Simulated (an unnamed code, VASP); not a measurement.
# InCuO in VASP and in the unnamed code

```
CELL_PARAMETERS angstrom
2.93628 0.00000 0.00000
0.00000 2.93628 0.00000
0.00000 0.00000 5.37662
ATOMIC_POSITIONS crystal
In 0.00000 0.00000 0.00000
Cu 0.50000 0.50000 0.50000
O 0.00000 0.00000 0.50000
```

Alike in both runs: functional PBE; k mesh 6 × 6 × 4; occupations gaussian, width 0.1 eV; collinear spin.

The unnamed code relaxed the structure, and its values are those at the end. VASP's run is a single point on that final structure, the one shown.

|  | VASP | unnamed code |
| --- | --- | --- |
| version | VASP 6.6.1 | unnamed code |
| potentials or method | VASP PAW PBE potentials, release 64 (In_d, Cu_sv_GW, O) | scalar-relativistic, plane waves, PAW |
| plane-wave cutoff (eV) | 820 | 420 |
| valence electrons in the cell | 38 | 38 |

The unnamed code gave:

| Property | Result |
| --- | --- |
| gap on the k mesh at the Fermi level (eV) | none |
| pressure (GPa) | -0.1 |
| net moment per atom (μB) | 0.00 |

Task: Which values does VASP return?

Result: gap on the k mesh at the Fermi level (eV): none; pressure (GPa): 0.0; net moment per atom (μB): 0.00.

A gap of «none» marks a metal or a gap that the smearing closes. The unnamed code's warnings: seeded moment not kept.

Cost of the runs:

- unnamed code: 16 s of wall time on 1 thread of an AMD EPYC 9R45 (Zen 5), started by `dft run input.yaml --threads 1 --pin off --max-ram 2560MiB --backend cpu --events-out ev --progress --plain --runs-dir out`.

Each run was timed once on a host shared with other jobs, which can slow it. The unnamed code's time covers its whole relaxation, of 6 steps. The unnamed code was a development build. These times show the scale of the cost.
